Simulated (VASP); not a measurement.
# MnS (Pm-3m) in VASP: single point with PBEsol

Aim: the single point of MnS with PBEsol.

Program: VASP 6.6.1. These are calculated values, not measurements. Logs are shortened: lines on timing, memory, paths and dates and some standing lists are left out, and cuts for length are marked.

## 1. The cell of the first run

The structure is cubic, space group Pm-3m (No. 221). The conventional cell has a = 3.099 Å, b = 3.099 Å, c = 3.099 Å, α = 90.00°, β = 90.00°, γ = 90.00°. Within 3.5 Å of Mn (site symmetry m-3m) lie 8 S at 2.68 Å and 6 Mn at 3.10 Å. S (site symmetry m-3m) has 8 Mn at 2.68 Å and 6 S at 3.10 Å within 3.5 Å.

## 2. Single point, PBEsol, collinear spin, ferromagnetic start

Contents of INCAR:

```
PREC = Accurate
ENCUT = 500
EDIFF = 1E-6
ISMEAR = -1
SIGMA = 0.1
LREAL = False
LASPH = True
NELM = 200
ALGO = Normal
ISIF = 2
LWAVE = False
LCHARG = False
ISPIN = 2
MAGMOM = 2.8 0
LORBIT = 11
LMAXMIX = 4
GGA = PS
NBANDS = 20
GGA_COMPAT = False
```

Contents of KPOINTS:

```
regular mesh
0
Gamma
  10 10 10
```

Contents of POSCAR:

```
MnS
1.0
    3.0990400000      0.0000000000      0.0000000000
    0.0000000000      3.0990400000      0.0000000000
    0.0000000000      0.0000000000      3.0990400000
Mn S
1 1
Direct
    0.5000000000      0.5000000000      0.5000000000
    0.0000000000      0.0000000000      0.0000000000
```

Potentials or basis: VASP PAW PBE potentials, release 64 (Mn_pv, S).

Started as:

```console
> cat potpaw_PBE.64/Mn_pv/POTCAR potpaw_PBE.64/S/POTCAR > POTCAR
> mpirun -np 1 vasp_std > vasp.out
```

OUTCAR:

```text
PREC = Accurate
   ENCUT = 500
   EDIFF = 1E-6
   ISMEAR = -1
   LREAL = False
   LASPH = True
   NELM = 200
   ISIF = 2
   ISPIN = 2
   LORBIT = 11
   GGA = PS

 ion  position               nearest neighbor table
   1  0.500  0.500  0.500-   2 2.68   2 2.68   2 2.68   2 2.68   2 2.68   2 2.68   2 2.68   2 2.68

   2  0.000  0.000  0.000-   1 2.68   1 2.68   1 2.68   1 2.68   1 2.68   1 2.68   1 2.68   1 2.68

  LATTYP: Found a simple cubic cell.
 ALAT       =     3.0990400000

  Lattice vectors:

 A1 = (   3.0990400000,   0.0000000000,   0.0000000000)
 A2 = (   0.0000000000,   3.0990400000,   0.0000000000)
 A3 = (   0.0000000000,   0.0000000000,   3.0990400000)

Analysis of symmetry for initial positions (statically):
=====================================================================
 Subroutine PRICEL returns:
 Original cell was already a primitive cell.

 Routine SETGRP: Setting up the symmetry group for a
 simple cubic supercell.

 Subroutine GETGRP returns: Found 48 space group operations
 (whereof 48 operations were pure point group operations)
 out of a pool of 48 trial point group operations.

The static configuration has the point symmetry O_h .

Analysis of symmetry for dynamics (positions and initial velocities):
=====================================================================
 Subroutine PRICEL returns:
 Original cell was already a primitive cell.

 Routine SETGRP: Setting up the symmetry group for a
 simple cubic supercell.

 Subroutine GETGRP returns: Found 48 space group operations
 (whereof 48 operations were pure point group operations)
 out of a pool of 48 trial point group operations.

The dynamic configuration has the point symmetry O_h .

Analysis of structural, dynamic, and magnetic symmetry:
=====================================================================
 Subroutine PRICEL returns:
 Original cell was already a primitive cell.

 Routine SETGRP: Setting up the symmetry group for a
 simple cubic supercell.

 Subroutine GETGRP returns: Found 48 space group operations
 (whereof 48 operations were pure point group operations)
 out of a pool of 48 trial point group operations.

The overall configuration has the point symmetry O_h .

 Subroutine INISYM returns: Found 48 space group operations
 (whereof 48 operations are pure point group operations),
 and found     1 'primitive' translations

----------------------------------------------------------------------------------------

                                     Primitive cell

  volume of cell :      29.7633

  direct lattice vectors                    reciprocal lattice vectors
     3.099040000  0.000000000  0.000000000     0.322680572  0.000000000  0.000000000
     0.000000000  3.099040000  0.000000000     0.000000000  0.322680572  0.000000000
     0.000000000  0.000000000  3.099040000     0.000000000  0.000000000  0.322680572

  length of vectors
     3.099040000  3.099040000  3.099040000     0.322680572  0.322680572  0.322680572

  position of ions in fractional coordinates (direct lattice)
     0.500000000  0.500000000  0.500000000
     0.000000000  0.000000000  0.000000000

  ion indices of the primitive-cell ions
   primitive index   ion index
                 1           1
                 2           2

----------------------------------------------------------------------------------------

 KPOINTS: regular mesh

Automatic generation of k-mesh.
 Grid dimensions read from file:
 generate k-points for:   10   10   10

 Generating k-lattice:

  Cartesian coordinates                     Fractional coordinates (reciprocal lattice)
     0.032268057  0.000000000  0.000000000     0.100000000  0.000000000  0.000000000
     0.000000000  0.032268057  0.000000000     0.000000000  0.100000000  0.000000000
     0.000000000  0.000000000  0.032268057     0.000000000  0.000000000  0.100000000

  Length of vectors
     0.032268057  0.032268057  0.032268057

  Shift w.r.t. Gamma in fractional coordinates (k-lattice)
     0.000000000  0.000000000  0.000000000

 Subroutine IBZKPT returns following result:
 ===========================================

 Found     56 irreducible k-points:

 Following reciprocal coordinates:
            Coordinates               Weight
  0.000000  0.000000  0.000000      1.000000
  0.100000  0.000000  0.000000      6.000000
  0.200000  0.000000  0.000000      6.000000
  0.300000  0.000000  0.000000      6.000000
  0.400000  0.000000  0.000000      6.000000
  0.500000  0.000000  0.000000      3.000000
[... 16 lines left out ...]
  0.200000  0.100000  0.100000     24.000000
  0.300000  0.100000  0.100000     24.000000
 [... further k-points ...]
   k-points           NKPTS =     56   k-points in BZ     NKDIM =     56   number of bands    NBANDS=     20
   number of dos      NEDOS =    301   number of ions     NIONS =      2
   total plane-waves  NPLWV =  13824
   dimension x,y,z NGX =    24 NGY =   24 NGZ =   24
   dimension x,y,z NGXF=    48 NGYF=   48 NGZF=   48
   ions per type =               1   1
   NGX,Y,Z   is equivalent  to a cutoff of  12.87, 12.87, 12.87 a.u.
   NGXF,Y,Z  is equivalent  to a cutoff of  25.75, 25.75, 25.75 a.u.
 SYSTEM =  unknown system
   PREC   = accura    normal or accurate (medium, high low for compatibility)
   ISTART =      0    job   : 0-new  1-cont  2-samecut
   ICHARG =      2    charge: 1-file 2-atom 10-const
   ISPIN  =      2    spin polarized calculation?
   LNONCOLLINEAR =      F non collinear calculations
   LSORBIT =      F    spin-orbit coupling
   LASPH  =      T    aspherical Exc in radial PAW
   ENCUT  =  500.0 eV  36.75 Ry    6.06 a.u.   5.65  5.65  5.65*2*pi/ulx,y,z
   NELM   =    200;   NELMIN=  2; NELMDL= -5     # of ELM steps
   EDIFF  = 0.1E-05   stopping-criterion for ELM
   LREAL  =      F    real-space projection
   EDIFFG = 0.1E-04   stopping-criterion for IOM
   NSW    =      0    number of steps for IOM
   IBRION =     -1    ionic relax: 0-MD 1-quasi-New 2-CG
   NFREE  =      0    steps in history (QN), initial steepest desc. (CG)
   ISIF   =      2    stress and relaxation
   ISYM   =      2    0-nonsym 1-usesym 2-fastsym
   POTIM  = 0.5000    time-step for ionic-motion
   TEBEG  =    0.0;   TEEND  =   0.0 temperature during run
   PSTRESS=    0.0 pullay stress
   NELECT =      19.0000    total number of electrons
   NUPDOWN=      -1.0000    fix difference up-down
   EMIN   =  10.00;   EMAX   =-10.00  energy-range for DOS
   EFERMI =   0.00;   METHOD = LEGACY
   ISMEAR =    -1;   SIGMA  =   0.10  broadening in eV -4-tet -1-fermi 0-gaus
   EFERMI_NEDOS =   21; number of points for ismear=-14 and -15
   IALGO  =     38    algorithm
   IMIX   =      4    mixing-type and parameters
     AMIX     =   0.40;   BMIX     =  1.00
     AMIX_MAG =   1.60;   BMIX_MAG =  1.00
  volume/ion in A,a.u.               =      14.88       100.43
  Fermi-wavevector in a.u.,A,eV,Ry     =   1.409610  2.663776 27.034766  1.986999
  Thomas-Fermi vector in A             =   2.531648
   LORBIT       =     11    0 simple, 1 ext, 2 COOP (PROOUT), +10 PAW based schemes
   GGA     = PS    functional components
   LHFCALC =     F    Hartree Fock is set to
   AEXX    =    0.0000 exact exchange contribution
   IVDW    =     0    specifies the selected vdW correction
   LEPSILON=     F    determine dielectric tensor
   LRPA    =     F    only Hartree local field effects (RPA)
 spin polarized calculation
  energy-cutoff  :      500.00
  volume of cell :       29.76
 maximum number of plane-waves:       772
 NGX is ok and might be reduce to    24

 number of electron      18.9999974 magnetization       3.3720021

 Free energy of the ion-electron system (eV)
  ---------------------------------------------------
  ext. energy  EPLUGINS =         0.00000000
  ---------------------------------------------------
  free energy    TOTEN  =       -14.19830314 eV

  energy without entropy =      -14.14464662  energy(sigma->0) =      -14.17147488

 E-fermi :   8.3003     XC(G=0): -11.8267

 val. band max:        8.2490861261   @ k =   0.4000   0.2000   0.2000
 cond. band min:       8.3151561363   @ k =   0.2000   0.2000   0.0000
 fundamental gap:      0.0660700102
 Fermi energy:         8.3003076466

 spin component 1

 k-point     1 :       0.0000    0.0000    0.0000
  band No.  band energies     occupation
      1     -41.3302      1.00000
      2     -41.3302      1.00000
      3     -41.3302      1.00000
      4      -7.1763      1.00000
      5       4.8926      1.00000
      6       4.8926      1.00000
[... 12 lines left out ...]
     19      23.9037      0.00000
     20      23.9037      0.00000

 k-point     2 :       0.1000    0.0000    0.0000
  band No.  band energies     occupation
      1     -41.3339      1.00000
      2     -41.3299      1.00000
      3     -41.3299      1.00000
      4      -7.0659      1.00000
      5       4.4957      1.00000
      6       4.9303      1.00000
[... 12 lines left out ...]
     19      23.8785      0.00000
     20      25.5241      0.00000

 k-point     3 :       0.2000    0.0000    0.0000
  band No.  band energies     occupation
      1     -41.3435      1.00000
      2     -41.3291      1.00000
      3     -41.3291      1.00000
      4      -6.7510      1.00000
      5       3.2050      1.00000
      6       5.0314      1.00000
[... 12 lines left out ...]
     19      23.8116      0.00000
     20      24.9253      0.00000

 k-point     4 :       0.3000    0.0000    0.0000
  band No.  band energies     occupation
      1     -41.3553      1.00000
      2     -41.3282      1.00000
      3     -41.3282      1.00000
      4      -6.2922      1.00000
      5       1.7362      1.00000
      6       5.0528      1.00000
[... 429 lines left out ...]
 k-point    23 :       0.2000    0.1000    0.1000
  band No.  band energies     occupation
      1     -41.3428      1.00000
      2     -41.3326      1.00000
      3     -41.3324      1.00000
      4      -6.5460      1.00000
      5       3.3398      1.00000
      6       4.5415      1.00000
[... 12 lines left out ...]
     19      24.3871      0.00000
     20      26.1608      0.00000

 k-point    24 :       0.3000    0.1000    0.1000
  band No.  band energies     occupation
      1     -41.3546      1.00000
      2     -41.3315      1.00000
      3     -41.3314      1.00000
      4      -6.1050      1.00000
      5       1.9369      1.00000
      6       4.5211      1.00000
[... 12 lines left out ...]
     19      23.8747      0.00000
     20      24.7447      0.00000

 [... further k-points ...]

 spin component 2

 k-point     1 :       0.0000    0.0000    0.0000
  band No.  band energies     occupation
      1     -37.7853      1.00000
      2     -37.7853      1.00000
      3     -37.7853      1.00000
      4      -7.1732      1.00000
      5       6.5199      1.00000
      6       6.5199      1.00000
[... 12 lines left out ...]
     19      24.6011      0.00000
     20      24.6011      0.00000

 k-point     2 :       0.1000    0.0000    0.0000
  band No.  band energies     occupation
      1     -37.7898      1.00000
      2     -37.7850      1.00000
      3     -37.7850      1.00000
      4      -7.0664      1.00000
      5       5.3139      1.00000
      6       6.4783      1.00000
[... 12 lines left out ...]
     19      24.0442      0.00000
     20      26.1826      0.00000

 k-point     3 :       0.2000    0.0000    0.0000
  band No.  band energies     occupation
      1     -37.8013      1.00000
      2     -37.7840      1.00000
      3     -37.7840      1.00000
      4      -6.7632      1.00000
      5       3.6188      1.00000
      6       6.3749      1.00000
[... 12 lines left out ...]
     19      23.9256      0.00000
     20      25.6243      0.00000

 k-point     4 :       0.3000    0.0000    0.0000
  band No.  band energies     occupation
      1     -37.8156      1.00000
      2     -37.7828      1.00000
      3     -37.7828      1.00000
      4      -6.3254      1.00000
      5       2.0617      1.00000
      6       6.2558      1.00000
[... 429 lines left out ...]
 k-point    23 :       0.2000    0.1000    0.1000
  band No.  band energies     occupation
      1     -37.8005      1.00000
      2     -37.7881      1.00000
      3     -37.7879      1.00000
      4      -6.5641      1.00000
      5       3.7729      1.00000
      6       5.4875      1.00000
[... 12 lines left out ...]
     19      24.9721      0.00000
     20      26.7082      0.00000

 k-point    24 :       0.3000    0.1000    0.1000
  band No.  band energies     occupation
      1     -37.8147      1.00000
      2     -37.7868      1.00000
      3     -37.7866      1.00000
      4      -6.1419      1.00000
      5       2.2645      1.00000
      6       5.5539      1.00000
[... 12 lines left out ...]
     19      24.3376      0.00000
     20      25.4320      0.00000

 [... further k-points ...]
[... 5 lines left out ...]
  --------------------------------------------------------------------------------------
  -------------------------------------------------------------------------------------
  Total       -2.2864789     -2.2864789     -2.2864789     -0.0000000      0.0000000      0.0000000
  in kB     -123.0824810   -123.0824810   -123.0824810     -0.0000000      0.0000000      0.0000000
  external PRESSURE =    -123.0824810 kB  Pullay stress =       0.0000000 kB

 VOLUME and BASIS-vectors are now :
 -----------------------------------------------------------------------------
  energy-cutoff  :      500.00
  volume of cell :       29.76
      direct lattice vectors                 reciprocal lattice vectors
     3.099040000  0.000000000  0.000000000     0.322680572  0.000000000  0.000000000
     0.000000000  3.099040000  0.000000000     0.000000000  0.322680572  0.000000000
     0.000000000  0.000000000  3.099040000     0.000000000  0.000000000  0.322680572

 POSITION                                       TOTAL-FORCE (eV/Angst)
 -----------------------------------------------------------------------------------
      1.54952      1.54952      1.54952         0.000000      0.000000      0.000000
      0.00000      0.00000      0.00000         0.000000      0.000000      0.000000
 -----------------------------------------------------------------------------------
    total drift:                                0.000000      0.000000     -0.000000

  FREE ENERGIE OF THE ION-ELECTRON SYSTEM (eV)
  ---------------------------------------------------
  free  energy   TOTEN  =       -14.1983031410 eV

  energy  without entropy=      -14.1446466214  energy(sigma->0) =      -14.17147488

 total charge

# of ion       s       p       d       tot
------------------------------------------
    1        0.213   6.167   5.046  11.426
    2        1.366   2.243   0.000   3.609
--------------------------------------------------
tot          1.579   8.410   5.046  15.034

 magnetization (x)

# of ion       s       p       d       tot
------------------------------------------
    1        0.016   0.027   3.316   3.359
    2        0.024  -0.130   0.000  -0.106
--------------------------------------------------
tot          0.040  -0.102   3.316   3.253
```

It took 51 s on 1 thread of Intel Xeon 8481C, shared host; peak memory 0.18 GiB.

What came out:

- Free energy: -14.1983 eV
- Pressure: -12.3 GPa
- Net moment: 3.37 μB per cell
- Site moments: Mn +3.36; S -0.11 μB
- Valence electrons inside the program's atomic spheres: Mn 11.43; S 3.61

Levels at points of the mesh, in eV from the Fermi level:
Spin up:
```csv
k point,band 9,band 10,band 11,band 12,band 13,band 14
"(0.00, 0.00, 0.00)",-1.94,-1.76,-1.76,-1.76,1.91,6.93
"(0.50, 0.00, 0.00)",-1.84,-1.22,1.07,1.07,4.86,6.63
"(0.50, 0.50, 0.00)",-2.46,-1.86,-1.27,-0.13,1.36,9.40
"(0.50, 0.50, 0.50)",-1.24,0.35,0.35,0.35,1.76,1.76
```
Spin down:
```csv
k point,band 4,band 5,band 6,band 7,band 8,band 9,band 10,band 11,band 12,band 13
"(0.00, 0.00, 0.00)",-15.47,-1.78,-1.78,-1.78,-1.14,-1.14,1.38,1.38,1.38,2.70
"(0.50, 0.00, 0.00)",-14.00,-7.81,-2.17,-2.17,-0.38,1.55,1.76,2.95,2.95,5.32
"(0.50, 0.50, 0.00)",-13.01,-5.94,-5.94,-1.54,-0.26,0.59,0.59,1.13,1.89,3.38
"(0.50, 0.50, 0.50)",-11.70,-5.67,-5.67,-5.67,1.93,1.93,2.29,2.29,2.29,3.06
```

Caveat: the cell stands under tension; the PAW data sets were made with another functional, which shifts forces and pressure a little; a cell with one magnetic atom can't hold antiferromagnetic order, which such compounds often take; semilocal functionals often make such compounds metallic where correlation or magnetic order opens a gap, which also shifts bond lengths. With open d or f shells a metallic result of PBEsol can be an artefact of self-interaction; +U or a hybrid may open a gap.
